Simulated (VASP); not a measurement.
# Al25N24 (a cell with a defect) in VASP: a series of runs

The runs below take Al25N24 (a cell with a defect) through relaxation of the atoms, with PBE.

All numbers are computed with VASP 6.6.1; they aren't measurements. Logs are shortened: lines on timing, memory, paths and dates and some standing lists are left out, and cuts for length are marked.

**1. The cell of the first run**

The cell holds a defect, 49 atoms: a = 8.023 Å, b = 8.023 Å, c = 8.023 Å, α = 85.02°, β = 85.02°, γ = 85.02°.

**2. Relaxation of the atoms, PBE (with an interstitial atom)**

File INCAR:

```
SYSTEM = Al25N24
  PREC = Accurate
  ENCUT = 520
  EDIFF = 1E-6
  ISMEAR = 0
  SIGMA = 0.01
  LREAL = Auto
  LASPH = .TRUE.
  NELM = 100
  ALGO = Normal
  ISIF = 2
  LWAVE = .FALSE.
  LCHARG = .FALSE.
  GGA = PE
  IBRION = 2
  NSW = 65
  EDIFFG = -0.025
  NELECT = 194.0
  LUSENCCL = .FALSE.
```

File KPOINTS:

```
Automatic mesh
0
Gamma
  2 2 2
  0.5 0.5 0.5
```

File POSCAR:

```
Al25N24
1.0
    3.1302084199     -5.4216800216      5.0180433219
    3.1302084199      5.4216800216      5.0180433219
   -6.2604168399      0.0000000000      5.0180433219
Al N
25 24
Direct
    0.6656509754      0.3331132851      0.4996499683
    0.9944854297      0.6589638652      0.8260735518
    0.3331132851      0.4996499683      0.6656509754
    0.8304935023      0.5014181960      0.1644336762
    0.1808877638      0.3605594198      1.0017639087
    0.4996499683      0.6656509754      0.3331132851
    0.8260735518      0.9944854297      0.6589638652
    0.1644336762      0.8304935023      0.5014181960
    0.5014181960      0.1644336762      0.8304935023
    0.6589638652      0.8260735518      0.9944854297
    1.0017639087      0.1808877638      0.3605594198
    0.3605594198      1.0017639087      0.1808877638
    0.6649346457      0.4946354418      0.8313708675
    0.9892984867      0.8298946504      0.1471462782
    0.3346651003      0.6705843703      0.9972583691
    0.8313708675      0.6649346457      0.4946354418
    0.1680337686      0.5058445788      0.3333507084
    0.4946354418      0.8313708675      0.6649346457
    0.8298946504      0.1471462782      0.9892984867
    0.1471462782      0.9892984867      0.8298946504
    0.5058445788      0.3333507084      0.1680337686
    0.6705843703      0.9972583691      0.3346651003
    0.9972583691      0.3346651003      0.6705843703
    0.3333507084      0.1680337686      0.5058445788
    0.0980324984      0.0980324984      0.0980324984
    0.7932716243      0.4611092604      0.6251462835
    0.1269505451      0.7718819471      0.9490034485
    0.4611092604      0.6251462835      0.7932716243
    0.9599219913      0.6269875341      0.2890231161
    0.3053532518      0.4704790359      0.1323898529
    0.6251462835      0.7932716243      0.4611092604
    0.9490034485      0.1269505451      0.7718819471
    0.2890231161      0.9599219913      0.6269875341
    0.6269875341      0.2890231161      0.9599219913
    0.7718819471      0.9490034485      0.1269505451
    0.1323898529      0.3053532518      0.4704790359
    0.4704790359      0.1323898529      0.3053532518
    0.4619163304      0.2949782116      0.6287141926
    0.7902718147      0.6230577113      0.9569604407
    0.1277919143      0.4573145447      0.7926829965
    0.6287141926      0.4619163304      0.2949782116
    0.9571056293      0.2978773197      0.1267121409
    0.2949782116      0.6287141926      0.4619163304
    0.6230577113      0.9569604407      0.7902718147
    0.9569604407      0.7902718147      0.6230577113
    0.2978773197      0.1267121409      0.9571056293
    0.4573145447      0.7926829965      0.1277919143
    0.7926829965      0.1277919143      0.4573145447
    0.1267121409      0.9571056293      0.2978773197
```

Potentials or basis: VASP PAW PBE potentials, release 64 (Al, N).

Launch:

```sh
$ cat potpaw_PBE.64/Al/POTCAR potpaw_PBE.64/N/POTCAR > POTCAR
$ mpirun -np 1 vasp_std > vasp.out
```

OUTCAR:

```text
SYSTEM = Al25N24
   PREC = Accurate
   ENCUT = 520
   EDIFF = 1E-6
   ISMEAR = 0
   LREAL = Auto
   LASPH = .TRUE.
   NELM = 100
   ISIF = 2
   GGA = PE
   IBRION = 2
   NSW = 65
   EDIFFG = -0.025
   NELECT = 194.0

 ion  position               nearest neighbor table
   1  0.666  0.333  0.500-  38 1.89  41 1.89  48 1.90  26 1.91  11 3.03  21 3.05  13 3.06  24 3.07
                            16 3.07  23 3.10  22 3.10   9 3.11   7 3.12   3 3.12   6 3.12   4 3.14
   2  0.994  0.659  0.826-  27 1.85  40 1.89  45 1.89  39 1.90  23 2.98  14 3.02  20 3.02   5 3.02
                            13 3.05  16 3.06   8 3.10   3 3.12   4 3.13   7 3.15  10 3.15  15 3.17
   3  0.333  0.500  0.666-  43 1.89  38 1.89  40 1.90  28 1.91   5 3.03  24 3.05  18 3.06  17 3.07
                            13 3.07  15 3.10  23 3.10   8 3.11   2 3.12   1 3.12   6 3.12   9 3.14
   4  0.830  0.501  0.164-  42 1.88  41 1.89  39 1.89  29 1.90  14 3.01  21 3.03  16 3.06  13 3.09
                            10 3.10   6 3.11   2 3.13  17 3.14   1 3.14   5 3.15  11 3.17  19 3.28
   5  0.181  0.361  0.002-  30 1.84  40 1.85  42 2.06  46 2.07  25 2.31  15 2.87  17 2.99  21 3.01
                             2 3.02   3 3.03   4 3.15   9 3.17  23 3.18
   6  0.500  0.666  0.333-  41 1.89  43 1.89  47 1.90  31 1.91  12 3.03  17 3.05  16 3.06  21 3.07
                            18 3.07  22 3.10  15 3.10   4 3.11  10 3.12   1 3.12   3 3.12   8 3.14
   7  0.826  0.994  0.659-  32 1.85  48 1.89  44 1.89  45 1.90  22 2.98  20 3.02  19 3.02  11 3.02
                            16 3.05  18 3.06   9 3.10   1 3.12   8 3.13   2 3.15  10 3.15  23 3.17
   8  0.164  0.830  0.501-  49 1.88  43 1.89  45 1.89  33 1.90  20 3.01  17 3.03  18 3.06  16 3.09
                             2 3.10   3 3.11   7 3.13  24 3.14   6 3.14  11 3.15  12 3.17  14 3.28
   9  0.501  0.164  0.830-  46 1.88  38 1.89  44 1.89  34 1.90  19 3.01  24 3.03  13 3.06  18 3.09
[... 47 lines left out ...]
  40  0.128  0.457  0.793-   5 1.85  23 1.88   2 1.89   3 1.90
  41  0.629  0.462  0.295-   4 1.89   6 1.89   1 1.89  21 1.90
  42  0.957  0.298  0.127-   4 1.88  25 1.90   5 2.06  11 2.07  19 2.09
  43  0.295  0.629  0.462-   8 1.89   3 1.89   6 1.89  17 1.90
  44  0.623  0.957  0.790-   9 1.89   7 1.89  10 1.90  18 1.90
  45  0.957  0.790  0.623-   8 1.89   2 1.89   7 1.90  16 1.90
  46  0.298  0.127  0.957-   9 1.88  25 1.90  12 2.06   5 2.07  20 2.09
  47  0.457  0.793  0.128-  12 1.85  15 1.88  10 1.89   6 1.90
  48  0.793  0.128  0.457-  11 1.85  22 1.88   7 1.89   1 1.90
  49  0.127  0.957  0.298-   8 1.88  25 1.90  11 2.06  12 2.07  14 2.09

  LATTYP: Found a trigonal (rhomboedric) cell.
 ALAT       =     8.0233146385
 COS(alpha) =     0.0867490897

  Lattice vectors:

 A1 = (   3.1302084199,  -5.4216800216,   5.0180433219)
 A2 = (   3.1302084199,   5.4216800216,   5.0180433219)
 A3 = (  -6.2604168399,   0.0000000000,   5.0180433219)

Analysis of symmetry for initial positions (statically):
=====================================================================
 Subroutine PRICEL returns:
[... 234 lines left out ...]

 number of electron     193.9999998 magnetization

 Free energy of the ion-electron system (eV)
  ---------------------------------------------------
  ext. energy  EPLUGINS =         0.00000000
  ---------------------------------------------------
  free energy    TOTEN  =      -361.15101562 eV

  energy without entropy =     -361.15101562  energy(sigma->0) =     -361.15101562

------------------------ aborting loop because EDIFF is reached ----------------------------------------

  FORCE on cell =-STRESS in cart. coord.  units (eV):
  Direction    XX          YY          ZZ          XY          YZ          ZX
  --------------------------------------------------------------------------------------
  -------------------------------------------------------------------------------------
  Total        2.8590254      2.8590254     22.3065007      0.0000000     -0.0000000     -0.0000000
  in kB        8.9647008      8.9647008     69.9438017      0.0000001     -0.0000000     -0.0000000
  external PRESSURE =      29.2910678 kB  Pullay stress =       0.0000000 kB
[... 230 lines left out ...]
  FREE ENERGIE OF THE ION-ELECTRON SYSTEM (eV)
  ---------------------------------------------------
  free  energy   TOTEN  =      -361.7791579771 eV

  energy  without entropy=     -361.7791579771  energy(sigma->0) =     -361.77915798

[... ionic steps 4 to 15 ...]

--------------------------------------- Ionic step       16  -------------------------------------------

 number of electron     194.0000012 magnetization

------------------------ aborting loop because EDIFF is reached ----------------------------------------
[... 161 lines left out ...]
--------------------------------------- Ionic step       18  -------------------------------------------

 number of electron     194.0000013 magnetization

 Free energy of the ion-electron system (eV)
  ---------------------------------------------------
  ext. energy  EPLUGINS =         0.00000000
  ---------------------------------------------------
  free energy    TOTEN  =      -362.11336549 eV

  energy without entropy =     -362.11336549  energy(sigma->0) =     -362.11336549

 E-fermi :   9.1416     XC(G=0): -10.9129

 val. band max:        9.0910906840   @ k =  -0.2500   0.2500   0.2500
 cond. band min:      10.9309064462   @ k =   0.2500   0.2500   0.2500
 fundamental gap:      1.8398157622
 Fermi energy:         9.1415986099

 k-point     1 :       0.2500    0.2500    0.2500
  band No.  band energies     occupation
      1      -8.8183      2.00000
      2      -8.1449      2.00000
      3      -8.0295      2.00000
      4      -7.9187      2.00000
      5      -7.5951      2.00000
      6      -7.5423      2.00000
[... 101 lines left out ...]
    108      12.4861      0.00000
    109      12.7206      0.00000

 k-point     2 :      -0.2500    0.2500    0.2500
  band No.  band energies     occupation
      1      -8.7717      2.00000
      2      -8.2657      2.00000
      3      -8.0323      2.00000
      4      -7.9799      2.00000
      5      -7.6096      2.00000
      6      -7.4659      2.00000
[... 101 lines left out ...]
    108      12.3653      0.00000
    109      12.4242      0.00000
 [bands above 109 left out]

------------------------ aborting loop because EDIFF is reached ----------------------------------------

  FORCE on cell =-STRESS in cart. coord.  units (eV):
  Direction    XX          YY          ZZ          XY          YZ          ZX
  --------------------------------------------------------------------------------------
  -------------------------------------------------------------------------------------
  Total        2.9316329      2.9316329     24.4064043      0.0000000      0.0000000     -0.0000000
  in kB        9.1923675      9.1923675     76.5282158      0.0000000      0.0000000     -0.0000000
  external PRESSURE =      31.6376503 kB  Pullay stress =       0.0000000 kB
[... 64 lines left out ...]
  FREE ENERGIE OF THE ION-ELECTRON SYSTEM (eV)
  ---------------------------------------------------
  free  energy   TOTEN  =      -362.1133654870 eV

  energy  without entropy=     -362.1133654870  energy(sigma->0) =     -362.11336549

 reached required accuracy - stopping structural energy minimisation
```

Run time: 8.1 min. Hardware: 1 × NVIDIA H100 80GB with 1 thread of AMD EPYC 7R13 (Zen 3), shared host; peak memory 1.4 GiB.

What came out:

```yaml
Free_energy: -362.1134 eV
Energy_gained_by_relaxing: 19.6 meV/atom
Ionic_steps: 18
Largest_force_after_relaxing: 0.019 eV/Å
```

Forces in eV/Å, atoms in the order of the input:
```
Al  -0.005 -0.008 -0.007
Al   0.003  0.003 -0.009
Al  -0.004  0.008 -0.007
Al   0.002  0.002 -0.004
Al  -0.002  0.001  0.001
Al   0.009  0.000 -0.007
Al  -0.004  0.001 -0.009
Al  -0.003  0.001 -0.004
Al   0.001 -0.003 -0.004
Al   0.001 -0.004 -0.009
Al   0.000 -0.002  0.001
Al   0.002  0.001  0.001
Al  -0.016  0.001  0.010
Al  -0.017 -0.007 -0.001
Al  -0.009  0.007 -0.004
Al   0.007 -0.014  0.010
Al  -0.016  0.007  0.003
Al   0.009  0.013  0.010
Al   0.002  0.018 -0.001
Al   0.015 -0.011 -0.001
Al   0.014  0.011  0.003
Al   0.010  0.004 -0.004
Al  -0.001 -0.011 -0.004
Al   0.002 -0.017  0.003
Al   0.000  0.000  0.002
N    0.004 -0.009 -0.010
N   -0.010 -0.001 -0.002
N   -0.010  0.001 -0.010
N    0.005 -0.009  0.012
N   -0.005  0.002  0.011
N    0.006  0.008 -0.010
N    0.005 -0.008 -0.002
N    0.005  0.009  0.012
N   -0.010  0.000  0.012
N    0.005  0.009 -0.002
N    0.001 -0.006  0.011
N    0.005  0.003  0.011
N    0.005  0.007  0.007
N   -0.004 -0.004 -0.004
N   -0.005 -0.009  0.001
N   -0.009  0.000  0.007
N    0.001 -0.006 -0.004
N    0.004 -0.008  0.007
N   -0.002  0.006 -0.004
N    0.006 -0.002 -0.004
N   -0.006  0.002 -0.004
N   -0.006  0.009  0.001
N    0.011  0.000  0.001
N    0.005  0.004 -0.004
```

The path:
| step | energy change (eV) | largest force (eV/Å) | pressure (GPa) |
| --- | --- | --- | --- |
| 1 | 0.0000 | 2.3914 | 2.93 |
| 2 | -0.3737 | 2.1519 | 3.43 |
| 3 | -0.6281 | 0.9233 | 3.10 |
| 4 | -0.8484 | 0.4732 | 3.10 |
| 5 | -0.8588 | 0.4669 | 3.13 |
| 6 | -0.9302 | 0.1793 | 3.10 |
| 7 | -0.9302 | 0.1804 | 3.10 |
| 8 | -0.9467 | 0.1144 | 3.14 |
| 9 | -0.9476 | 0.1677 | 3.15 |
| 10 | -0.9548 | 0.1181 | 3.15 |
| 11 | -0.9549 | 0.1307 | 3.15 |
| 12 | -0.9583 | 0.0558 | 3.15 |
| 13 | -0.9583 | 0.0557 | 3.15 |
| 14 | -0.9601 | 0.0325 | 3.15 |
| 15 | -0.9604 | 0.0428 | 3.15 |
| 16 | -0.9616 | 0.0343 | 3.16 |
| 17 | -0.9616 | 0.0413 | 3.16 |
| 18 | -0.9623 | 0.0187 | 3.16 |

Final structure:
```
Al N
1.0
     3.13021   -5.42168    5.01804
     3.13021    5.42168    5.01804
    -6.26042    0.00000    5.01804
Al N
25 24
Direct
  0.66436 0.33360 0.50177
  0.99422 0.65739 0.82193
  0.33360 0.50177 0.66436
  0.83543 0.49807 0.16593
  0.18093 0.36431 0.99673
  0.50177 0.66436 0.33360
  0.82193 0.99422 0.65739
  0.16593 0.83543 0.49807
  0.49807 0.16593 0.83543
  0.65739 0.82193 0.99422
  0.99673 0.18093 0.36431
  0.36431 0.99673 0.18093
  0.66621 0.49442 0.83106
  0.98283 0.82418 0.14030
  0.33488 0.66758 0.99769
  0.83106 0.66621 0.49442
  0.16869 0.50699 0.33318
  0.49442 0.83106 0.66621
  0.82418 0.14030 0.98283
  0.14030 0.98283 0.82418
  0.50699 0.33318 0.16869
  0.66758 0.99769 0.33488
  0.99769 0.33488 0.66758
  0.33318 0.16869 0.50699
  0.09191 0.09191 0.09191
  0.79409 0.46212 0.62478
  0.12685 0.76887 0.94755
  0.46212 0.62478 0.79409
  0.96146 0.63008 0.28947
  0.30486 0.46728 0.13288
  0.62478 0.79409 0.46212
  0.94755 0.12685 0.76887
  0.28947 0.96146 0.63008
  0.63008 0.28947 0.96146
  0.76887 0.94755 0.12685
  0.13288 0.30486 0.46728
  0.46728 0.13288 0.30486
  0.46053 0.29499 0.63204
  0.79342 0.62070 0.95831
  0.12778 0.45708 0.78894
  0.63204 0.46053 0.29499
  0.97734 0.29716 0.13630
  0.29499 0.63204 0.46053
  0.62070 0.95831 0.79342
  0.95831 0.79342 0.62070
  0.29716 0.13630 0.97734
  0.45708 0.78894 0.12778
  0.78894 0.12778 0.45708
  0.13630 0.97734 0.29716
```

Caveat: the cell carries a net charge on a neutralising background, which shifts energy and pressure; the cell differs from its parent crystal (with an interstitial atom); the cell is charged against a uniform background, so pressure and absolute levels hang on convention.

(Continued in part 2 of 2.)
